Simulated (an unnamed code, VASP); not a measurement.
K2Li2C: VASP beside the unnamed code

```
CELL_PARAMETERS angstrom
4.21846 0.00000 0.00000
0.00000 4.21846 0.00000
0.00000 0.00000 9.90057
ATOMIC_POSITIONS crystal
K 0.00000 0.00000 0.22188
K 0.00000 0.00000 0.77812
Li 0.00000 0.50000 0.50000
Li 0.50000 0.00000 0.50000
C 0.00000 0.00000 0.50000
```

Alike in both runs: task single point; functional PBE; k mesh 4 × 4 × 2; occupations gaussian, width 0.1 eV; collinear spin.

|  | VASP | unnamed code |
| --- | --- | --- |
| version | VASP 6.6.1 | unnamed code |
| potentials or method | VASP PAW PBE potentials, release 64 (K_sv, Li_sv, C) | scalar-relativistic, plane waves, PAW |
| plane-wave cutoff (eV) | 520 | 420 |
| valence electrons in the cell | 28 | 28 |

|  | VASP | unnamed code | unnamed code less VASP |
| --- | --- | --- | --- |
| gap on the k mesh at the Fermi level (eV) | none | none | - |
| rms of the force components (eV/Å) | 0.013 | 0.026 | +0.0132 |
| net moment per atom (μB) | 0.05 | 0.19 | +0.137 |
| size of the moment on the site where the two differ most (μB) | 0.09 | 0.53 | +0.436 |

The net moments are unlike, so the other rows may belong to different states. Site moments also hang on the region over which each program counts them. Atom by atom the forces differ by 0.013 eV/Å (rms over components). A gap of «none» marks a metal or a gap that the smearing closes.

The k mesh is coarse, so the values compare programs but aren't converged. Noted on VASP's run: the cutoff is under 1.25 times that of the potentials, so the pressure is a little rough.

How long it took:

|  | VASP | unnamed code |
| --- | --- | --- |
| wall time | not given | 7.3 s |
| run on | 1 core | 1 thread |
| processor | Intel Xeon Platinum 8488C (Sapphire Rapids) | Arm Neoverse V2 |
| launch command | `mpirun -np 1 vasp_std > vasp.out` | `dft run input.yaml --threads 1 --pin off --max-ram 2560MiB --backend cpu --events-out ev --progress --plain --runs-dir out` |

Each run was timed once on a host shared with other jobs, which can slow it. A time includes anything else that the run computed. The unnamed code was a development build.
